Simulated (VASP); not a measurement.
Input of a VASP 6.6.1 run:

Contents of INCAR:

```
PREC = Accurate
ENCUT = 690
EDIFF = 1E-6
ISMEAR = 0
SIGMA = 0.025
LREAL = F
LASPH = T
NELM = 200
ALGO = Normal
ISIF = 2
LWAVE = F
LCHARG = F
ISPIN = 2
MAGMOM = 1.5 1.5
LORBIT = 11
LMAXMIX = 4
GGA = PS
NBANDS = 29
GGA_COMPAT = F
```

KPOINTS

```
Automatic mesh
0
Gamma
  14 14 8
```

Contents of POSCAR:

```
Ni
1.0
    2.4480230000      0.0000000000      0.0000000000
   -1.2240110000      2.1200500000      0.0000000000
    0.0000000000      0.0000000000      4.0728080000
Ni
2
Direct
    0.3333333333      0.6666666667      0.2500000000
    0.6666666667      0.3333333333      0.7500000000
```

Potentials or basis: VASP PAW PBE potentials, release 64 (Ni_sv_GW).

The run is started by

```console
$ cat potpaw_PBE.64/Ni_sv_GW/POTCAR > POTCAR
$ mpirun -np 1 vasp_std > vasp.out
```

Estimate the pressure.

-4.1 GPa.

Predict the net moment.

1.30 μB per cell.

Predict the site moments.

Ni +0.68 μB.

Stress tensor (GPa, compression positive):
```
-3.10  0.00  0.00
 0.00 -3.10  0.00
 0.00  0.00 -6.22
```

Caveat: the cell stands under tension; the PAW data sets were made with another functional, which shifts forces and pressure a little.

The PBEsol single point behind this (2 atoms in its input) took 6.2 min on one MPI rank of AMD EPYC 7R43 (Zen 3). The host was shared, so the time is rough.
